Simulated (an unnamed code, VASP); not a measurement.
Zr3Cl2 in VASP and in the unnamed code

```
Zr Cl
1.0
     3.19010    1.84180    5.80645
    -3.19010    1.84180    5.80645
     0.00000   -3.68360    5.80645
Zr Cl
6 4
Direct
  0.05625 0.44375 0.75000
  0.75000 0.05625 0.44375
  0.44375 0.75000 0.05625
  0.94375 0.55625 0.25000
  0.25000 0.94375 0.55625
  0.55625 0.25000 0.94375
  0.85218 0.85218 0.85218
  0.64782 0.64782 0.64782
  0.14782 0.14782 0.14782
  0.35218 0.35218 0.35218
```

Alike in both runs: task relaxation of cell and atoms; functional PBE; k mesh 3 × 3 × 3; occupations gaussian, width 0.1 eV; no spin polarisation.

|  | VASP | unnamed code |
| --- | --- | --- |
| version | VASP 6.6.1 | unnamed code |
| potentials or method | VASP PAW PBE potentials, release 64 (Zr_sv, Cl) | scalar-relativistic, plane waves, PAW |
| plane-wave cutoff (eV) | 600 | 420 |
| valence electrons in the cell | 100 | 100 |

```csv
,VASP,unnamed code,unnamed code less VASP
"gap on the k mesh at the Fermi level, each at its own relaxed structure (eV)",none,none,-
relaxed volume (Å³/atom),20.04,20.01,-0.030
relaxed length of the cell vector where the two differ most in proportion (Å),7.393,7.385,-0.0082
```

A gap of «none» marks a metal or a gap that the smearing closes.

The k mesh is coarse, so the values compare programs but aren't converged.

Cost of the runs:

|  | VASP | unnamed code |
| --- | --- | --- |
| wall time | not given | 26 s |
| run on | 1 core | 1 thread |
| processor | Intel Xeon 8259CL | Intel Xeon 6975P-C (Granite Rapids) |
| launch command | `mpirun -np 1 vasp_std > vasp.out` | `dft run input.yaml --threads 1 --pin off --max-ram 2560MiB --backend cpu --events-out ev --progress --plain --runs-dir out` |

Each time is that of a single run on a shared host, so it is rough. The unnamed code's time covers its whole relaxation, of 9 steps. The unnamed code was a development build.
